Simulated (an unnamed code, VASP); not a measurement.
**MgSnO4 in VASP and in the unnamed code**

```
CELL_PARAMETERS angstrom
3.80247 0.00000 0.00000
-1.90124 3.29304 0.00000
0.00000 0.00000 10.29995
ATOMIC_POSITIONS crystal
Mg 0.00000 0.00000 0.00000
Sn 0.00000 0.00000 0.50000
O 0.33333 0.66667 0.50000
O 0.66667 0.33333 0.50000
O 0.33333 0.66667 0.00000
O 0.66667 0.33333 0.00000
```

Alike in both runs: functional PBE; k mesh 12 × 12 × 4; occupations gaussian, width 0.1 eV; no spin polarisation.

The unnamed code relaxed the structure, and its values are those at the end. VASP's run is a single point on that final structure, the one shown.

|  | VASP | unnamed code |
| --- | --- | --- |
| version | VASP 6.6.1 | unnamed code |
| potentials or method | VASP PAW PBE potentials, release 64 (Mg, Sn_d, O) | scalar-relativistic, plane waves, PAW |
| plane-wave cutoff (eV) | 520 | 420 |
| valence electrons in the cell | 40 | 48 |

```csv
,VASP,unnamed code,unnamed code less VASP
gap on the k mesh at the Fermi level (eV),none,none,-
pressure (GPa),0.0,0.0,+0.02
```

A gap of «none» marks a metal or a gap that the smearing closes. The functional is the same, so the differences come from potentials, cutoffs and numerics. VASP's potentials hold 40 valence electrons a cell and the unnamed code's 48, so a difference there can come from the potentials and not from the codes.

Run times:

|  | VASP | unnamed code |
| --- | --- | --- |
| wall time | not given | 13 min |
| run on | 1 core | 1 thread |
| processor | virtual AMD Turin | Intel Xeon at 2.5 GHz (Skylake/Cascade Lake) |
| launch command | `mpirun -np 1 vasp_std > vasp.out` | `dft run input.yaml --threads 1 --pin off --max-ram 2560MiB --backend cpu --events-out ev --progress --plain --runs-dir out` |

Each run was timed once on a host shared with other jobs, which can slow it. The unnamed code's time covers its whole relaxation, of 23 steps. The unnamed code was a development build.
